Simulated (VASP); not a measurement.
# TaO2 in VASP: a series of runs, part 2 of 2

VASP 6.6.1.

## 5. Single point, PBE+D3(BJ)

The input, INCAR:

```
SYSTEM = TaO2
  ALGO = Normal
  DIPOL = 0.5 0.5 0.500
  EDIFF = 1E-6
  ENCUT = 520
  GGA = PE
  GGA_COMPAT = .False.
  IDIPOL = 3
  ISIF = 2
  ISMEAR = 0
  IVDW = 12
  LASPH = .True.
  LCHARG = .False.
  LDIPOL = .True.
  LREAL = .False.
  LWAVE = .False.
  NBANDS = 18
  NELM = 120
  NELMDL = -8
  PREC = Accurate
  SIGMA = 0.1
```

The input, KPOINTS:

```
k-points
0
Gamma
  18 18 1
  0 0 0
```

The input, POSCAR:

```
TaO2
1.0
    3.0250000000      0.0000000000      0.0000000000
   -1.5125000000      2.6197268464      0.0000000000
    0.0000000000      0.0000000000     32.0000000000
Ta O
1 2
Direct
    0.0000000000      0.0000000000      0.5000000000
    0.3333333333      0.6666666667      0.5388906250
    0.3333333333      0.6666666667      0.4611093750
```

Potentials or basis: VASP PAW PBE potentials, release 64 (Ta_pv, O).

The run is started by

```
$ cat potpaw_PBE.64/Ta_pv/POTCAR potpaw_PBE.64/O/POTCAR > POTCAR
$ mpirun -np 1 vasp_std > vasp.out
```

OUTCAR:

```text
SYSTEM = TaO2
   EDIFF = 1E-6
   ENCUT = 520
   GGA = PE
   ISIF = 2
   ISMEAR = 0
   IVDW = 12
   LASPH = .True.
   LREAL = .False.
   NELM = 120
   NELMDL = -8
   PREC = Accurate
 IVDW          = 12

 ion  position               nearest neighbor table
   1  0.000  0.000  0.500-   2 2.14   3 2.14   2 2.14   3 2.14   2 2.14   3 2.14
   2  0.333  0.667  0.539-   1 2.14   1 2.14   1 2.14
   3  0.333  0.667  0.461-   1 2.14   1 2.14   1 2.14

  LATTYP: Found a hexagonal cell.
 ALAT       =     3.0250000000
 C/A-ratio  =    10.5785123967

  Lattice vectors:

 A1 = (   3.0250000000,   0.0000000000,   0.0000000000)
 A2 = (  -1.5125000000,   2.6197268464,   0.0000000000)
 A3 = (   0.0000000000,   0.0000000000,  32.0000000000)

Analysis of symmetry for initial positions (statically):
=====================================================================
 Subroutine PRICEL returns:
 Original cell was already a primitive cell.

 Routine SETGRP: Setting up the symmetry group for a
 hexagonal supercell.

 Subroutine GETGRP returns: Found 12 space group operations
 (whereof 12 operations were pure point group operations)
 out of a pool of 24 trial point group operations.

The static configuration has the point symmetry D_3h.

Analysis of symmetry for dynamics (positions and initial velocities):
=====================================================================
 Subroutine PRICEL returns:
 Original cell was already a primitive cell.

 Routine SETGRP: Setting up the symmetry group for a
 hexagonal supercell.

 Subroutine GETGRP returns: Found 12 space group operations
 (whereof 12 operations were pure point group operations)
 out of a pool of 24 trial point group operations.

The dynamic configuration has the point symmetry D_3h.

 Subroutine INISYM returns: Found 12 space group operations
 (whereof 12 operations are pure point group operations),
 and found     1 'primitive' translations

----------------------------------------------------------------------------------------

                                     Primitive cell

  volume of cell :     253.5896

  direct lattice vectors                    reciprocal lattice vectors
     3.025000000  0.000000000  0.000000000     0.330578512  0.190859593  0.000000000
    -1.512500000  2.619726846  0.000000000     0.000000000  0.381719186  0.000000000
     0.000000000  0.000000000 32.000000000     0.000000000  0.000000000  0.031250000

  length of vectors
     3.025000000  3.025000000 32.000000000     0.381719186  0.381719186  0.031250000

  position of ions in fractional coordinates (direct lattice)
     0.000000000  0.000000000  0.500000000
     0.333333333  0.666666667  0.538890625
     0.333333333  0.666666667  0.461109375

  ion indices of the primitive-cell ions
   primitive index   ion index
                 1           1
                 2           2
                 3           3

----------------------------------------------------------------------------------------

 KPOINTS: k-points

Automatic generation of k-mesh.
 Grid dimensions read from file:
 generate k-points for:   18   18    1

 Generating k-lattice:
[... 23 lines left out ...]
  0.222222 -0.000000  0.000000      6.000000
  0.277778  0.000000  0.000000      6.000000
[... 16 lines left out ...]
  0.333333  0.111111  0.000000     12.000000
  0.388889  0.111111  0.000000     12.000000
 [... further k-points ...]
   k-points           NKPTS =     37   k-points in BZ     NKDIM =     37   number of bands    NBANDS=     18
   number of dos      NEDOS =    301   number of ions     NIONS =      3
   total plane-waves  NPLWV = 138240
   dimension x,y,z NGX =    24 NGY =   24 NGZ =  240
   dimension x,y,z NGXF=    48 NGYF=   48 NGZF=  480
   ions per type =               1   2
   NGX,Y,Z   is equivalent  to a cutoff of  13.19, 13.19, 12.47 a.u.
   NGXF,Y,Z  is equivalent  to a cutoff of  26.38, 26.38, 24.94 a.u.
 SYSTEM =  TaO2
   PREC   = accura    normal or accurate (medium, high low for compatibility)
   ISTART =      0    job   : 0-new  1-cont  2-samecut
   ICHARG =      2    charge: 1-file 2-atom 10-const
   ISPIN  =      1    spin polarized calculation?
   LNONCOLLINEAR =      F non collinear calculations
   LSORBIT =      F    spin-orbit coupling
   LASPH  =      T    aspherical Exc in radial PAW
   ENCUT  =  520.0 eV  38.22 Ry    6.18 a.u.   5.62  5.62 59.50*2*pi/ulx,y,z
   NELM   =    120;   NELMIN=  2; NELMDL= -8     # of ELM steps
   EDIFF  = 0.1E-05   stopping-criterion for ELM
   LREAL  =      F    real-space projection
   EDIFFG = 0.1E-04   stopping-criterion for IOM
   NSW    =      0    number of steps for IOM
   IBRION =     -1    ionic relax: 0-MD 1-quasi-New 2-CG
   NFREE  =      0    steps in history (QN), initial steepest desc. (CG)
   ISIF   =      2    stress and relaxation
   ISYM   =      2    0-nonsym 1-usesym 2-fastsym
   POTIM  = 0.5000    time-step for ionic-motion
   TEBEG  =    0.0;   TEEND  =   0.0 temperature during run
   PSTRESS=    0.0 pullay stress
   NELECT =      23.0000    total number of electrons
   NUPDOWN=      -1.0000    fix difference up-down
   EMIN   =  10.00;   EMAX   =-10.00  energy-range for DOS
   EFERMI =   0.00;   METHOD = LEGACY
   ISMEAR =     0;   SIGMA  =   0.10  broadening in eV -4-tet -1-fermi 0-gaus
   EFERMI_NEDOS =   21; number of points for ismear=-14 and -15
   IALGO  =     38    algorithm
   IMIX   =      4    mixing-type and parameters
     AMIX     =   0.40;   BMIX     =  1.00
     AMIX_MAG =   1.60;   BMIX_MAG =  1.00
  volume/ion in A,a.u.               =      84.53       570.44
  Fermi-wavevector in a.u.,A,eV,Ry     =   0.735541  1.389971  7.361035  0.541021
  Thomas-Fermi vector in A             =   1.828763
   LORBIT       =      0    0 simple, 1 ext, 2 COOP (PROOUT), +10 PAW based schemes
   GGA     = PE    functional components
   LHFCALC =     F    Hartree Fock is set to
   AEXX    =    0.0000 exact exchange contribution
   IVDW    =    12    specifies the selected vdW correction
   LEPSILON=     F    determine dielectric tensor
   LRPA    =     F    only Hartree local field effects (RPA)
 non-spin polarized calculation
 Gauss-broadening in eV      SIGMA  =   0.10
  energy-cutoff  :      520.00
  volume of cell :      253.59
 maximum number of plane-waves:      6891
 NGX is ok and might be reduce to    24
   NGX = 11   NGY = 11   NGZ =119

 dipolmoment           0.000000      0.000000      0.000000 electrons x Angstroem

 number of electron      23.0000006 magnetization

 dipolmoment           0.000000      0.000000     -0.000000 electrons x Angstroem

 Free energy of the ion-electron system (eV)
  ---------------------------------------------------
  ext. energy  EPLUGINS =         0.00000000
  ---------------------------------------------------
  free energy    TOTEN  =       -28.48492205 eV

  energy without entropy =      -28.46298266  energy(sigma->0) =      -28.47395236

 E-fermi :  -5.5672     XC(G=0):  -1.9671

 val. band max:       -5.5692662134   @ k =   0.2222   0.1111   0.0000
 cond. band min:      -5.5647695588   @ k =   0.1667   0.1667   0.0000
 fundamental gap:      0.0044966546
 Fermi energy:        -5.5671873761

 k-point     1 :       0.0000    0.0000    0.0000
  band No.  band energies     occupation
      1     -40.8297      2.00000
      2     -40.3675      2.00000
      3     -40.3675      2.00000
      4     -24.7887      2.00000
      5     -23.1375      2.00000
      6     -11.7933      2.00000
[... 481 lines left out ...]
      5     -23.4884      2.00000
      6     -11.5654      2.00000
[... 10 lines left out ...]
     17       4.4269      0.00000
     18       5.2568      0.00000

 [... further k-points ...]

------------------------ aborting loop because EDIFF is reached ----------------------------------------

 vacuum level on the upper side and lower side of the slab       (xc-potential included)        -0.007        -0.007

 Edisp (eV)   -0.40387

 E8    (eV) :    -0.1828

  FORCE on cell =-STRESS in cart. coord.  units (eV):
  Direction    XX          YY          ZZ          XY          YZ          ZX
  --------------------------------------------------------------------------------------
  -------------------------------------------------------------------------------------
  Total      -3.66953    -3.66953    -4.25981    -0.00000    -0.00000    -0.00000
  in kB     -23.18404   -23.18404   -26.91347    -0.00000    -0.00000    -0.00000
  external pressure =      -24.43 kB  Pullay stress =        0.00 kB

 VOLUME and BASIS-vectors are now :
 -----------------------------------------------------------------------------
  energy-cutoff  :      520.00
  volume of cell :      253.59
      direct lattice vectors                 reciprocal lattice vectors
     3.025000000  0.000000000  0.000000000     0.330578512  0.190859593  0.000000000
    -1.512500000  2.619726846  0.000000000     0.000000000  0.381719186  0.000000000
     0.000000000  0.000000000 32.000000000     0.000000000  0.000000000  0.031250000

 POSITION                                       TOTAL-FORCE (eV/Angst)
 -----------------------------------------------------------------------------------
      0.00000      0.00000     16.00000         0.000000      0.000000     -0.000000
     -0.00000      1.74648     17.24450        -0.000000     -0.000000     -1.691415
     -0.00000      1.74648     14.75550        -0.000000      0.000000      1.691415
 -----------------------------------------------------------------------------------
    total drift:                                0.000000     -0.000000     -0.000000

  FREE ENERGIE OF THE ION-ELECTRON SYSTEM (eV)
  ---------------------------------------------------
  free  energy   TOTEN  =       -28.8887944237 eV

  energy  without entropy=      -28.8668550269  energy(sigma->0) =      -28.87782473

 vacuum level on the upper side and lower side of the slab         1.543         1.543
```

stdout:

```text
POSCAR found type information on POSCAR TaO
 POSCAR found :  2 types and       3 ions
 scaLAPACK will be used
 LDA part: xc-table for (Slater+PW92), standard interpolation
 POSCAR, INCAR and KPOINTS ok, starting setup
 FFT: planning ... GRIDC
 FFT: planning ... GRID_SOFT
 FFT: planning ... GRID
 WAVECAR not read
 entering main loop
```

Wall time 6.6 min (1 thread of Intel Xeon 8259CL, shared host); peak memory 0.48 GiB.

Results:

```yaml
Free_energy: -28.8888 eV
Largest_force: 1.691 eV/Å
Band_gap_on_the_k_mesh: zero (an odd number of electrons rules out a gap without spin polarisation)
Dispersion_energy_per_atom: -0.135 eV
```

Forces on the atoms (eV/Å):
```
Ta   0.000  0.000  0.000
O    0.000  0.000 -1.691
O    0.000  0.000  1.691
```

Levels at points of the mesh, in eV from the Fermi level:
| k point | band 9 | band 10 | band 11 | band 12 | band 13 | band 14 |
| --- | --- | --- | --- | --- | --- | --- |
| (0.00, 0.00, 0.00) | -3.17 | -3.17 | -2.08 | 1.63 | 3.18 | 3.37 |
| (0.50, 0.00, 0.00) | -4.40 | -2.92 | -2.08 | 0.15 | 4.23 | 4.61 |

Caveat: spin-orbit coupling is left out, which moves the levels of the heavy elements; an odd number of electrons without spin polarisation forces a metal; a magnetic or distorted state may lie lower.

## 6. Single point, PBE+D3(BJ)

This run uses another cell than the first one.

The input, INCAR:

```
SYSTEM = TaO2
  ALGO = Normal
  DIPOL = 0.5 0.5 0.500
  EDIFF = 1E-6
  ENCUT = 520
  GGA = PE
  GGA_COMPAT = .FALSE.
  IDIPOL = 3
  ISIF = 2
  ISMEAR = 0
  IVDW = 12
  LASPH = .TRUE.
  LCHARG = .FALSE.
  LDIPOL = .TRUE.
  LREAL = .FALSE.
  LWAVE = .FALSE.
  NBANDS = 18
  NELM = 120
  NELMDL = -8
  PREC = Accurate
  SIGMA = 0.1
```

The input, KPOINTS:

```
k-points
0
G
  18 18 1
  0 0 0
```

The input, POSCAR:

```
TaO2
1.0
    3.0840000000      0.0000000000      0.0000000000
   -1.5420000000      2.6708223453      0.0000000000
    0.0000000000      0.0000000000     32.0000000000
Ta O
1 2
Direct
    0.0000000000      0.0000000000      0.5000000000
    0.3333333333      0.6666666667      0.5340781250
    0.3333333333      0.6666666667      0.4659218750
```

Potentials or basis: VASP PAW PBE potentials, release 64 (Ta_pv, O).

The run is started by

```
$ cat potpaw_PBE.64/Ta_pv/POTCAR potpaw_PBE.64/O/POTCAR > POTCAR
$ mpirun -np 1 vasp_std > vasp.out
```

Run time: 7.6 min. Hardware: 1 thread of Intel Xeon 8259CL, shared host; peak memory 0.48 GiB.

The run converged. Its results:

```yaml
Free_energy: -28.7170 eV
Largest_force: 2.266 eV/Å
Band_gap_on_the_k_mesh: zero (an odd number of electrons rules out a gap without spin polarisation)
Dispersion_energy_per_atom: -0.131 eV
```

Forces on the atoms (eV/Å):
```
Ta   0.000  0.000  0.000
O    0.000  0.000  2.266
O    0.000  0.000 -2.266
```

Levels at points of the mesh, in eV from the Fermi level:
| k point | band 9 | band 10 | band 11 | band 12 | band 13 | band 14 |
| --- | --- | --- | --- | --- | --- | --- |
| (0.00, 0.00, 0.00) | -4.06 | -4.06 | -1.87 | 1.81 | 2.75 | 3.94 |
| (0.50, 0.00, 0.00) | -5.06 | -3.92 | -1.72 | 0.16 | 3.19 | 4.42 |

Caveat: spin-orbit coupling is left out, which moves the levels of the heavy elements; an odd number of electrons without spin polarisation forces a metal; a magnetic or distorted state may lie lower.

## 7. Summary

| cell | gap on the mesh (eV) | largest force (eV/Å) |
| --- | --- | --- |
| a = 3.025, b = 3.025, c = 32.000 Å, angles 90.0, 90.0, 120.0°, 3 atoms, atomic positions A | none | 2.29 |
| a = 3.025, b = 3.025, c = 32.000 Å, angles 90.0, 90.0, 120.0°, 3 atoms, atomic positions B | none | 1.56 |
| a = 3.025, b = 3.025, c = 32.000 Å, angles 90.0, 90.0, 120.0°, 3 atoms, atomic positions C | none | 0.28 |
| a = 3.025, b = 3.025, c = 32.000 Å, angles 90.0, 90.0, 120.0°, 3 atoms, atomic positions D | none | 1.69 |
| a = 3.084, b = 3.084, c = 32.000 Å, angles 90.0, 90.0, 120.0°, 3 atoms, atomic positions E | none | 2.27 |

Alike in all rows: task single point; level PBE+D3(BJ); potentials or basis VASP PAW PBE potentials, release 64 (Ta_pv, O); no spin polarisation; k mesh 18 × 18 × 1; cutoff (eV) 520; smearing gaussian 0.1 eV.

Caveats: spin-orbit coupling is left out, which moves the levels of the heavy elements; an odd number of electrons without spin polarisation forces a metal; a magnetic or distorted state may lie lower.

Absolute energies hang on the potentials; compare differences alone.
